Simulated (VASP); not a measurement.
Write the native input for VASP 6.6.1 that does the following.

- Task: single point
- Functional: PBE
- Potentials or basis: VASP PAW PBE potentials, release 64 (Ba_sv, O, Zr_sv)
- Cutoff: 600 eV
- k mesh: 6 × 6 × 6
- Occupations: gaussian, width 0.02 eV
- Spin: no spin polarisation
- Dipole correction: no
- Further INCAR settings: ALGO = Normal; EDIFF = 1e-06; NBANDS = 28

The structure of BaZrO3 lies in POSCAR:

```
BaZrO3
1.0
    4.2272125058      0.0000000000      0.0000000000
    0.0000000000      4.2272125058      0.0000000000
    0.0000000000      0.0000000000      4.2272125058
Ba O Zr
1 3 1
Direct
    0.0000000000      0.0000000000      0.0000000000
    0.5000000000      0.5000000000      0.0000000000
    0.0000000000      0.5000000000      0.5000000000
    0.5000000000      0.0000000000      0.5000000000
    0.5000000000      0.5000000000      0.5000000000
```

These files were run (other wordings do the same):

INCAR

```
PREC = Accurate ; ENCUT = 600
EDIFF = 1E-6 ; ISMEAR = 0
SIGMA = 0.02 ; LREAL = False
LASPH = True ; NELM = 120
ALGO = Normal ; ISIF = 2
LWAVE = False ; LCHARG = False
GGA = PE ; NBANDS = 28
GGA_COMPAT = False
```

KPOINTS

```
regular mesh
0
Gamma
  6 6 6
```

Potentials or basis: VASP PAW PBE potentials, release 64 (Ba_sv, O, Zr_sv).

Command:

```bash
$ cat potpaw_PBE.64/Ba_sv/POTCAR potpaw_PBE.64/O/POTCAR potpaw_PBE.64/Zr_sv/POTCAR > POTCAR
$ mpirun -np 1 vasp_std > vasp.out
```

It gave:

```json
{
 "Pressure": "0.8 GPa",
 "Band gap on the k mesh": "3.13 eV (least direct gap 3.38 eV)"
}
```

Caveat: spin-orbit coupling is left out, which moves the levels of the heavy elements.

Wall time 31 s on 1 thread of Intel(R) Xeon(R) Processor (Emerald Rapids), on a shared host, peak memory 0.23 GiB.
